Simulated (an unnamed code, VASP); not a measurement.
**Ti in VASP and in the unnamed code**

```
CELL_PARAMETERS angstrom
2.90044 0.00000 0.00000
-1.45022 2.58721 0.00000
0.00000 0.00000 4.59099
ATOMIC_POSITIONS crystal
Ti 0.33333 0.66667 0.25000
Ti 0.66667 0.33333 0.75000
```

Change from the starting cell: strain +0.0300 x Voigt [0, 1, 0, 0, 0, 0], atoms carried along.

Alike in both runs: task single point; functional PBEsol; k mesh 24 × 24 × 14; occupations gaussian, width 0.15 eV; no spin polarisation.

|  | VASP | unnamed code |
| --- | --- | --- |
| version | VASP 6.6.1 | unnamed code |
| potentials or method | VASP PAW PBE potentials, release 64 (Ti_sv) | scalar-relativistic, plane waves, PAW |
| plane-wave cutoff (eV) | 520 | 420 |
| valence electrons in the cell | 24 | 24 |

|  | VASP | unnamed code | unnamed code less VASP |
| --- | --- | --- | --- |
| gap on the k mesh at the Fermi level (eV) | none | none | - |
| pressure (GPa) | -3.5 | -3.3 | +0.26 |
| traceless stress, the component that is largest in VASP (GPa) | -2.24 | -2.26 | -0.019 |
| rms of the force components (eV/Å) | 0.045 | 0.046 | +0.0007 |

VASP's potentials were made for PBE, not for PBEsol. Atom by atom the forces differ by 0.001 eV/Å (rms over components). A gap of «none» marks a metal or a gap that the smearing closes.

How long it took:

|  | VASP | unnamed code |
| --- | --- | --- |
| wall time | not given | 16 s |
| run on | 1 core | 1 thread |
| processor | virtual AMD Turin | Intel Xeon 6975P-C (Granite Rapids) |
| launch command | `mpirun -np 1 vasp_std > vasp.out` | `dft run input.yaml --threads 1 --pin off --max-ram 2560MiB --backend cpu --events-out ev --progress --plain --runs-dir out` |

Each run was timed once on a shared host, so it is rough. A time includes anything else that the run computed. The unnamed code was a development build. These times show the scale of the cost.
